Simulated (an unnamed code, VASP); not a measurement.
Ag in VASP and in the unnamed code

Contents of INCAR:

```
SYSTEM = Ag
ALGO = Normal
EDIFF = 1E-6
ENCUT = 500
GGA = PE
GGA_COMPAT = .False.
ISIF = 2
ISMEAR = 0
LASPH = .True.
LCHARG = .True.
LELF = .True.
LREAL = .False.
LVHAR = .True.
LWAVE = .False.
NBANDS = 12
NELM = 120
PREC = Accurate
SIGMA = 0.05
```

File KPOINTS:

```
k-points
0
Gamma
  18 18 18
  0 0 0
```

POSCAR

```
Ag
1.0
    0.0000000000      2.0450000000      2.0450000000
    2.0450000000      0.0000000000      2.0450000000
    2.0450000000      2.0450000000      0.0000000000
Ag
1
Direct
    0.0000000000      0.0000000000      0.0000000000
```

Input for the unnamed code:

```yaml
crystal:
  lattice:
    - [0.0, 2.045, 2.045]
    - [2.045, 0.0, 2.045]
    - [2.045, 2.045, 0.0]
  atoms:
    - { symbol: Ag, position: [0.0, 0.0, 0.0] }
basis:
  ecutwfc: 600
  ecutrho_ratio: 5
kpoints:
  mp_grid: { grid: [18, 18, 18] }
hamiltonian:
  xc: pbe
scf:
  occupations: { method: gaussian, width: 0.05 }
output:
  forces: true
  stress: true
  eigenvalues: true
```

Alike in both runs: task single point; functional PBE; k mesh 18 × 18 × 18; occupations gaussian, width 0.05 eV; no spin polarisation.

|  | VASP | unnamed code |
| --- | --- | --- |
| version | VASP 6.6.1 | unnamed code |
| potentials or method | VASP PAW PBE potentials, release 64 (Ag) | scalar-relativistic, plane waves, PAW |
| plane-wave cutoff (eV) | 500 | 600 |
| valence electrons in the cell | 11 | 19 |

The unnamed code gave:

| Property | Result |
| --- | --- |
| pressure (GPa) | 4.3 |

Task: What did VASP give for the same quantities?

Result: Pressure (GPa): 4.2.

VASP's potentials hold 11 valence electrons a cell and the unnamed code's 19, so a difference there can come from the potentials and not from the codes.
